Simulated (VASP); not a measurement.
# AlGa3As4 (P-43m) in VASP: a series of runs

The runs below take AlGa3As4 through single point, relaxation of cell and atoms, with PBEsol.

Program: VASP 6.6.1. These are calculated values, not measurements. Logs are shortened: lines on timing, memory, paths and dates and some standing lists are left out, and cuts for length are marked.

## (1) The cell of the first run

Symmetry: P-43m, No. 215, cubic system. The conventional cell has a = 5.655 Å, b = 5.655 Å, c = 5.655 Å, α = 90.00°, β = 90.00°, γ = 90.00°. Al (site symmetry -43m) has 4 As at 2.45 Å within 3.2 Å. Within 3.2 Å of Ga (site symmetry -42m) lie 4 As at 2.45 Å. Within 3.2 Å of As (site symmetry 3m) lie 1 Al at 2.45 Å and 3 Ga at 2.45 Å.

## (2) Single point, PBEsol

INCAR reads:

```
SYSTEM = AlGa3As4
ALGO = Normal
EDIFF = 1E-6
ENCUT = 500
GGA = PS
GGA_COMPAT = .FALSE.
ISIF = 2
ISMEAR = 0
LASPH = .TRUE.
LCHARG = .TRUE.
LELF = .TRUE.
LREAL = .FALSE.
LVHAR = .TRUE.
LWAVE = .FALSE.
NBANDS = 41
NELM = 120
PREC = Accurate
SIGMA = 0.1
```

KPOINTS reads:

```
k-points
0
G
  4 4 4
  0 0 0
```

POSCAR reads:

```
AlGa3As4
1.0
    5.6554750000      0.0000000000      0.0000000000
    0.0000000000     -5.6554750000      0.0000000000
    0.0000000000      0.0000000000     -5.6554750000
Al Ga As
1 3 4
Direct
    0.0000000000      0.5000000000      0.5000000000
    0.5000000000      0.0000000000      0.5000000000
    0.5000000000      0.5000000000      0.0000000000
    0.0000000000      0.0000000000      0.0000000000
    0.2500000000      0.2500000000      0.2500000000
    0.7500000000      0.7500000000      0.2500000000
    0.7500000000      0.2500000000      0.7500000000
    0.2500000000      0.7500000000      0.7500000000
```

Potentials or basis: VASP PAW PBE potentials, release 64 (Al, Ga_d, As).

On the command line:

```
$ cat potpaw_PBE.64/Al/POTCAR potpaw_PBE.64/Ga_d/POTCAR potpaw_PBE.64/As/POTCAR > POTCAR
$ mpirun -np 1 vasp_std > vasp.out
```

OUTCAR:

```text
SYSTEM = AlGa3As4
   EDIFF = 1E-6
   ENCUT = 500
   GGA = PS
   ISIF = 2
   ISMEAR = 0
   LASPH = .TRUE.
   LREAL = .FALSE.
   NELM = 120
   PREC = Accurate

 ion  position               nearest neighbor table
   1  0.000  0.500  0.500-   5 2.45   6 2.45   7 2.45   8 2.45
   2  0.500  0.000  0.500-   5 2.45   6 2.45   7 2.45   8 2.45
   3  0.500  0.500  0.000-   5 2.45   6 2.45   7 2.45   8 2.45
   4  0.000  0.000  0.000-   5 2.45   6 2.45   7 2.45   8 2.45
   5  0.250  0.250  0.250-   1 2.45   2 2.45   3 2.45   4 2.45
   6  0.750  0.750  0.250-   1 2.45   2 2.45   3 2.45   4 2.45
   7  0.750  0.250  0.750-   1 2.45   2 2.45   3 2.45   4 2.45
   8  0.250  0.750  0.750-   1 2.45   2 2.45   3 2.45   4 2.45

  LATTYP: Found a simple cubic cell.
 ALAT       =     5.6554750000

  Lattice vectors:

 A1 = (   5.6554750000,   0.0000000000,   0.0000000000)
 A2 = (   0.0000000000,  -5.6554750000,   0.0000000000)
 A3 = (   0.0000000000,   0.0000000000,  -5.6554750000)

Analysis of symmetry for initial positions (statically):
=====================================================================
 Subroutine PRICEL returns:
 Original cell was already a primitive cell.

 Routine SETGRP: Setting up the symmetry group for a
 simple cubic supercell.

 Subroutine GETGRP returns: Found 24 space group operations
 (whereof  8 operations were pure point group operations)
 out of a pool of 48 trial point group operations.

The static configuration has the point symmetry D_2d.
 The point group associated with its full space group is T_d .

Analysis of symmetry for dynamics (positions and initial velocities):
=====================================================================
 Subroutine PRICEL returns:
 Original cell was already a primitive cell.

 Routine SETGRP: Setting up the symmetry group for a
 simple cubic supercell.

 Subroutine GETGRP returns: Found 24 space group operations
 (whereof  8 operations were pure point group operations)
 out of a pool of 48 trial point group operations.

The dynamic configuration has the point symmetry D_2d.
 The point group associated with its full space group is T_d .

 Subroutine INISYM returns: Found 24 space group operations
 (whereof  8 operations are pure point group operations),
 and found     1 'primitive' translations

----------------------------------------------------------------------------------------

                                     Primitive cell

  volume of cell :     180.8870

  direct lattice vectors                    reciprocal lattice vectors
     5.655475000  0.000000000  0.000000000     0.176819807  0.000000000  0.000000000
     0.000000000 -5.655475000  0.000000000     0.000000000 -0.176819807  0.000000000
     0.000000000  0.000000000 -5.655475000     0.000000000  0.000000000 -0.176819807

  length of vectors
     5.655475000  5.655475000  5.655475000     0.176819807  0.176819807  0.176819807

  position of ions in fractional coordinates (direct lattice)
     0.000000000  0.500000000  0.500000000
     0.500000000  0.000000000  0.500000000
     0.500000000  0.500000000  0.000000000
     0.000000000  0.000000000  0.000000000
     0.250000000  0.250000000  0.250000000
     0.750000000  0.750000000  0.250000000
     0.750000000  0.250000000  0.750000000
     0.250000000  0.750000000  0.750000000

  ion indices of the primitive-cell ions
   primitive index   ion index
                 1           1
                 2           2
                 3           3
                 4           4
                 5           5
                 6           6
                 7           7
                 8           8

----------------------------------------------------------------------------------------

 KPOINTS: k-points

Automatic generation of k-mesh.
 Grid dimensions read from file:
 generate k-points for:    4    4    4

 Generating k-lattice:

  Cartesian coordinates                     Fractional coordinates (reciprocal lattice)
     0.044204952  0.000000000  0.000000000     0.250000000  0.000000000  0.000000000
     0.000000000 -0.044204952  0.000000000     0.000000000  0.250000000  0.000000000
     0.000000000  0.000000000 -0.044204952     0.000000000  0.000000000  0.250000000

  Length of vectors
     0.044204952  0.044204952  0.044204952

  Shift w.r.t. Gamma in fractional coordinates (k-lattice)
     0.000000000  0.000000000  0.000000000

 Subroutine IBZKPT returns following result:
 ===========================================

 Found     10 irreducible k-points:

 Following reciprocal coordinates:
            Coordinates               Weight
  0.000000  0.000000  0.000000      1.000000
  0.250000  0.000000  0.000000      6.000000
  0.500000  0.000000  0.000000      3.000000
  0.250000  0.250000  0.000000     12.000000
  0.500000  0.250000  0.000000     12.000000
  0.500000  0.500000  0.000000      3.000000
  0.250000  0.250000  0.250000      8.000000
  0.500000  0.250000  0.250000     12.000000
  0.500000  0.500000  0.250000      6.000000
  0.500000  0.500000  0.500000      1.000000
   k-points           NKPTS =     10   k-points in BZ     NKDIM =     10   number of bands    NBANDS=     41
   number of dos      NEDOS =    301   number of ions     NIONS =      8
   total plane-waves  NPLWV =  74088
   dimension x,y,z NGX =    42 NGY =   42 NGZ =   42
   dimension x,y,z NGXF=    84 NGYF=   84 NGZF=   84
   ions per type =               1   3   4
   NGX,Y,Z   is equivalent  to a cutoff of  12.35, 12.35, 12.35 a.u.
   NGXF,Y,Z  is equivalent  to a cutoff of  24.69, 24.69, 24.69 a.u.
 SYSTEM =  AlGa3As4
   PREC   = accura    normal or accurate (medium, high low for compatibility)
   ISTART =      0    job   : 0-new  1-cont  2-samecut
   ICHARG =      2    charge: 1-file 2-atom 10-const
   ISPIN  =      1    spin polarized calculation?
   LNONCOLLINEAR =      F non collinear calculations
   LSORBIT =      F    spin-orbit coupling
   LASPH  =      T    aspherical Exc in radial PAW
   ENCUT  =  500.0 eV  36.75 Ry    6.06 a.u.  10.31 10.31 10.31*2*pi/ulx,y,z
   NELM   =    120;   NELMIN=  2; NELMDL= -5     # of ELM steps
   EDIFF  = 0.1E-05   stopping-criterion for ELM
   LREAL  =      F    real-space projection
   EDIFFG = 0.1E-04   stopping-criterion for IOM
   NSW    =      0    number of steps for IOM
   IBRION =     -1    ionic relax: 0-MD 1-quasi-New 2-CG
   NFREE  =      0    steps in history (QN), initial steepest desc. (CG)
   ISIF   =      2    stress and relaxation
   ISYM   =      2    0-nonsym 1-usesym 2-fastsym
   POTIM  = 0.5000    time-step for ionic-motion
   TEBEG  =    0.0;   TEEND  =   0.0 temperature during run
   PSTRESS=    0.0 pullay stress
   NELECT =      62.0000    total number of electrons
   NUPDOWN=      -1.0000    fix difference up-down
   EMIN   =  10.00;   EMAX   =-10.00  energy-range for DOS
   EFERMI =   0.00;   METHOD = LEGACY
   ISMEAR =     0;   SIGMA  =   0.10  broadening in eV -4-tet -1-fermi 0-gaus
   EFERMI_NEDOS =   21; number of points for ismear=-14 and -15
   IALGO  =     38    algorithm
   IMIX   =      4    mixing-type and parameters
     AMIX     =   0.40;   BMIX     =  1.00
     AMIX_MAG =   1.60;   BMIX_MAG =  1.00
  volume/ion in A,a.u.               =      22.61       152.59
  Fermi-wavevector in a.u.,A,eV,Ry     =   1.145697  2.165053 17.859290  1.312621
  Thomas-Fermi vector in A             =   2.282384
   LORBIT       =      0    0 simple, 1 ext, 2 COOP (PROOUT), +10 PAW based schemes
   GGA     = PS    functional components
   LHFCALC =     F    Hartree Fock is set to
   AEXX    =    0.0000 exact exchange contribution
   IVDW    =     0    specifies the selected vdW correction
   LEPSILON=     F    determine dielectric tensor
   LRPA    =     F    only Hartree local field effects (RPA)
 non-spin polarized calculation
 Gauss-broadening in eV      SIGMA  =   0.10
  energy-cutoff  :      500.00
  volume of cell :      180.89
 maximum number of plane-waves:      4636
 NGX is ok and might be reduce to    42
   NGX = 21   NGY = 21   NGZ = 21

 number of electron      62.0000052 magnetization

 Free energy of the ion-electron system (eV)
  ---------------------------------------------------
  ext. energy  EPLUGINS =         0.00000000
  ---------------------------------------------------
  free energy    TOTEN  =       -37.29478037 eV

  energy without entropy =      -37.29478037  energy(sigma->0) =      -37.29478037

 E-fermi :   4.1915     XC(G=0):  -9.6280

 val. band max:        3.7901215803   @ k =   0.0000   0.0000   0.0000
 cond. band min:       4.5796024600   @ k =   0.0000   0.0000   0.0000
 fundamental gap:      0.7894808798
 Fermi energy:         4.1914525522

 k-point     1 :       0.0000    0.0000    0.0000
  band No.  band energies     occupation
      1     -10.9542      2.00000
      2     -10.9542      2.00000
      3     -10.9542      2.00000
      4     -10.8595      2.00000
      5     -10.8595      2.00000
      6     -10.8595      2.00000
[... 33 lines left out ...]
     40       7.6326      0.00000
     41       7.6326      0.00000

 k-point     2 :       0.2500    0.0000    0.0000
  band No.  band energies     occupation
      1     -10.9497      2.00000
      2     -10.9497      2.00000
      3     -10.9477      2.00000
      4     -10.8720      2.00000
      5     -10.8582      2.00000
      6     -10.8582      2.00000
[... 33 lines left out ...]
     40       8.5561      0.00000
     41       8.5561      0.00000

 k-point     3 :       0.5000    0.0000    0.0000
  band No.  band energies     occupation
      1     -10.9447      2.00000
      2     -10.9447      2.00000
      3     -10.9388      2.00000
      4     -10.8864      2.00000
      5     -10.8528      2.00000
      6     -10.8528      2.00000
[... 33 lines left out ...]
     40       9.2329      0.00000
     41       9.2352      0.00000

 k-point     4 :       0.2500    0.2500    0.0000
  band No.  band energies     occupation
      1     -10.9513      2.00000
      2     -10.9447      2.00000
      3     -10.9373      2.00000
      4     -10.8837      2.00000
      5     -10.8575      2.00000
      6     -10.8570      2.00000
[... 33 lines left out ...]
     40       8.5130      0.00000
     41       9.2268      0.00000

 k-point     5 :       0.5000    0.2500    0.0000
  band No.  band energies     occupation
      1     -10.9497      2.00000
      2     -10.9379      2.00000
      3     -10.9283      2.00000
      4     -10.8972      2.00000
      5     -10.8550      2.00000
      6     -10.8529      2.00000
[... 33 lines left out ...]
     40       9.0647      0.00000
     41       9.1387      0.00000

 k-point     6 :       0.5000    0.5000    0.0000
  band No.  band energies     occupation
      1     -10.9515      2.00000
      2     -10.9206      2.00000
      3     -10.9206      2.00000
      4     -10.9185      2.00000
      5     -10.8526      2.00000
      6     -10.8526      2.00000
[... 33 lines left out ...]
     40       9.5330      0.00000
     41       9.5443      0.00000

 k-point     7 :       0.2500    0.2500    0.2500
  band No.  band energies     occupation
      1     -10.9533      2.00000
      2     -10.9348      2.00000
      3     -10.9348      2.00000
      4     -10.8940      2.00000
      5     -10.8568      2.00000
      6     -10.8568      2.00000
[... 33 lines left out ...]
     40       8.7516      0.00000
     41       9.7733      0.00000

 k-point     8 :       0.5000    0.2500    0.2500
  band No.  band energies     occupation
      1     -10.9523      2.00000
      2     -10.9321      2.00000
      3     -10.9251      2.00000
      4     -10.9058      2.00000
      5     -10.8561      2.00000
      6     -10.8539      2.00000
[... 33 lines left out ...]
     40       9.2795      0.00000
     41       9.4313      0.00000

 k-point     9 :       0.5000    0.5000    0.2500
  band No.  band energies     occupation
      1     -10.9535      2.00000
      2     -10.9215      2.00000
      3     -10.9215      2.00000
      4     -10.9204      2.00000
      5     -10.8549      2.00000
      6     -10.8549      2.00000
[... 33 lines left out ...]
     40       8.6509      0.00000
     41       8.8645      0.00000

 k-point    10 :       0.5000    0.5000    0.5000
  band No.  band energies     occupation
      1     -10.9553      2.00000
      2     -10.9224      2.00000
      3     -10.9224      2.00000
      4     -10.9224      2.00000
      5     -10.8569      2.00000
      6     -10.8569      2.00000
[... 33 lines left out ...]
     40       8.4439      0.00000
     41       8.4896      0.00000

------------------------ aborting loop because EDIFF is reached ----------------------------------------

  FORCE on cell =-STRESS in cart. coord.  units (eV):
  Direction    XX          YY          ZZ          XY          YZ          ZX
  --------------------------------------------------------------------------------------
  -------------------------------------------------------------------------------------
  Total        0.5022366      0.5022366      0.5022366     -0.0000000      0.0000000      0.0000000
  in kB        4.4484800      4.4484800      4.4484800     -0.0000000      0.0000000      0.0000000
  external PRESSURE =       4.4484800 kB  Pullay stress =       0.0000000 kB

 VOLUME and BASIS-vectors are now :
 -----------------------------------------------------------------------------
  energy-cutoff  :      500.00
  volume of cell :      180.89
      direct lattice vectors                 reciprocal lattice vectors
     5.655475000  0.000000000  0.000000000     0.176819807  0.000000000  0.000000000
     0.000000000 -5.655475000  0.000000000     0.000000000 -0.176819807  0.000000000
     0.000000000  0.000000000 -5.655475000     0.000000000  0.000000000 -0.176819807

 POSITION                                       TOTAL-FORCE (eV/Angst)
 -----------------------------------------------------------------------------------
      0.00000     -2.82774     -2.82774         0.000000     -0.000000      0.000000
      2.82774      0.00000     -2.82774         0.000000     -0.000000      0.000000
      2.82774     -2.82774      0.00000         0.000000     -0.000000      0.000000
      0.00000      0.00000      0.00000         0.000000     -0.000000      0.000000
      1.41387     -1.41387     -1.41387         0.003407      0.003407      0.003407
      4.24161     -4.24161     -1.41387        -0.003407     -0.003407      0.003407
      4.24161     -1.41387     -4.24161        -0.003407      0.003407     -0.003407
      1.41387     -4.24161     -4.24161         0.003407     -0.003407     -0.003407
 -----------------------------------------------------------------------------------
    total drift:                                0.000000      0.000000      0.000000

  FREE ENERGIE OF THE ION-ELECTRON SYSTEM (eV)
  ---------------------------------------------------
  free  energy   TOTEN  =       -37.2947803694 eV

  energy  without entropy=      -37.2947803688  energy(sigma->0) =      -37.29478037
```

Run time: 86 s. Hardware: 1 thread of Intel Xeon 8259CL, shared host; peak memory 0.29 GiB.

Results:

```yaml
Free_energy: -37.2948 eV
Pressure: 0.4 GPa
Band_gap_on_the_k_mesh: 0.79 eV, direct
```

Caveat: the PAW data sets were made with another functional, which shifts forces and pressure a little.

## (3) Single point, PBEsol

This run uses another cell than the first one, of 22.70 Å³/atom, 1.004 times its volume.

INCAR reads:

```
  ALGO = Normal
  EDIFF = 1E-6
  ENCUT = 500
  GGA = PS
  GGA_COMPAT = False
  ISIF = 2
  ISMEAR = 0
  LASPH = True
  LCHARG = False
  LREAL = False
  LWAVE = False
  NBANDS = 41
  NELM = 120
  PREC = Accurate
  SIGMA = 0.02
```

KPOINTS reads:

```
k-points
0
Gamma
  6 6 6
```

POSCAR reads:

```
AlGa3As4
1.0
    5.6628642866      0.0000000000      0.0000000000
    0.0000000000     -5.6628642866      0.0000000000
    0.0000000000      0.0000000000     -5.6628642866
Al Ga As
1 3 4
Direct
    0.0000000000      0.5000000000      0.5000000000
    0.5000000000      0.0000000000      0.5000000000
    0.5000000000      0.5000000000      0.0000000000
    0.0000000000      0.0000000000      0.0000000000
    0.2500060361      0.2499939639      0.2499939639
    0.7499939639      0.7500060361      0.2499939639
    0.7499939639      0.2499939639      0.7500060361
    0.2500060361      0.7500060361      0.7500060361
```

Potentials or basis: VASP PAW PBE potentials, release 64 (Al, Ga_d, As).

On the command line:

```
$ cat potpaw_PBE.64/Al/POTCAR potpaw_PBE.64/Ga_d/POTCAR potpaw_PBE.64/As/POTCAR > POTCAR
$ mpirun -np 1 vasp_std > vasp.out
```

It took 3 min on 1 thread of Intel Xeon 8259CL, shared host; peak memory 0.33 GiB.

Results (log left out):

| Property | Result |
| --- | --- |
| Free energy | -37.3156 eV |
| Pressure | 0.2 GPa |
| Band gap on the k mesh | 0.76 eV, direct |

Levels at points of the mesh, in eV from the valence-band top:
```csv
k point,band 27,band 28,band 29,band 30,band 31,band 32,band 33,band 34,band 35,band 36
"(0.00, 0.00, 0.00)",-2.53,-2.53,0.00,0.00,0.00,0.76,1.38,1.38,1.38,1.51
"(0.50, 0.00, 0.00)",-3.22,-1.65,-1.65,-1.54,-1.54,1.95,2.14,3.27,3.32,4.51
"(0.50, 0.50, 0.00)",-3.21,-1.16,-1.13,-1.13,-1.08,2.65,2.78,2.78,3.16,5.48
"(0.50, 0.50, 0.50)",-1.05,-1.05,-1.01,-1.01,-1.01,0.98,0.98,0.98,1.96,4.37
```

Caveat: the PAW data sets were made with another functional, which shifts forces and pressure a little. A k mesh can miss the band edges.

## (4) Single point, PBEsol

This run uses another cell than the first one, of 22.71 Å³/atom, 1.004 times its volume.

INCAR reads:

```
SYSTEM = AlGa3As4
PREC = Accurate
ENCUT = 500
EDIFF = 1E-6
ISMEAR = 0
SIGMA = 0.01
LREAL = .False.
LASPH = .True.
NELM = 120
ALGO = Normal
ISIF = 2
LWAVE = .False.
LCHARG = .True.
GGA = PS
LELF = .True.
LVHAR = .True.
NBANDS = 41
GGA_COMPAT = .False.
```

KPOINTS reads:

```
Automatic mesh
0
Gamma
  6 6 6
  0 0 0
```

POSCAR reads:

```
AlGa3As4
1.0
    5.6636802711      0.0000000000      0.0000000000
    0.0000000000     -5.6636802711      0.0000000000
    0.0000000000      0.0000000000     -5.6636802711
Al Ga As
1 3 4
Direct
    0.0000000000      0.5000000000      0.5000000000
    0.5000000000      0.0000000000      0.5000000000
    0.5000000000      0.5000000000      0.0000000000
    0.0000000000      0.0000000000      0.0000000000
    0.2500007011      0.2499992989      0.2499992989
    0.7499992989      0.7500007011      0.2499992989
    0.7499992989      0.2499992989      0.7500007011
    0.2500007011      0.7500007011      0.7500007011
```

On the command line:

```
$ cat potpaw_PBE.64/Al/POTCAR potpaw_PBE.64/Ga_d/POTCAR potpaw_PBE.64/As/POTCAR > POTCAR
$ mpirun -np 1 vasp_std > vasp.out
```

Run time: 3.6 min. Hardware: 1 thread of Intel Xeon 8259CL, shared host; peak memory 0.33 GiB.

The run converged. Its results:

```
Free energy            : -37.3157 eV
Pressure               : 0.2 GPa
Band gap on the k mesh : 0.76 eV, direct
```

Levels at points of the mesh, in eV from the valence-band top:
```csv
k point,band 28,band 29,band 30,band 31,band 32,band 33,band 34,band 35
"(0.00, 0.00, 0.00)",-2.53,0.00,0.00,0.00,0.76,1.38,1.38,1.38
"(0.50, 0.00, 0.00)",-1.65,-1.65,-1.54,-1.54,1.95,2.14,3.26,3.32
"(0.50, 0.50, 0.00)",-1.16,-1.13,-1.13,-1.08,2.65,2.78,2.78,3.16
"(0.50, 0.50, 0.50)",-1.05,-1.01,-1.01,-1.01,0.98,0.98,0.98,1.95
```

Caveat: the PAW data sets were made with another functional, which shifts forces and pressure a little.

(Part 1 of 2 ends here.)
